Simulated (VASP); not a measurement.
Ti, 2 atoms in the cell. The typed cell holds 2 atoms: a = 2.822 Å, b = 2.822 Å, c = 5.283 Å, α = 105.47°, β = 105.47°, γ = 120.01°. 

| Item | Value |
| --- | --- |
| Program | VASP 6.6.1 |
| Task | single point |
| Functional | PBEsol |
| Potentials or basis | VASP PAW PBE potentials, release 64 (Ti_sv) |
| Cutoff | 520 eV |
| k mesh | 16 × 16 × 8 |
| Occupations | fermi-dirac, width 0.1 eV |
| Spin | no spin polarisation |
| Dipole correction | no |
| Further INCAR settings | ALGO = Normal; EDIFF = 1e-07; NBANDS = 19 |

Potentials or basis: VASP PAW PBE potentials, release 64 (Ti_sv).

The run is started by

```console
$ cat potpaw_PBE.64/Ti_sv/POTCAR > POTCAR
$ mpirun -np 1 vasp_std > vasp.out
```

Hardware: 1 thread of Intel(R) Xeon(R) 6975P-C (Granite Rapids), on a shared host.

Estimate the wall time of this run.

Wall time 6 min on 1 thread of Intel(R) Xeon(R) 6975P-C (Granite Rapids) (shared host), peak memory 0.37 GiB. Counts: scf iterations 16, k points 554.
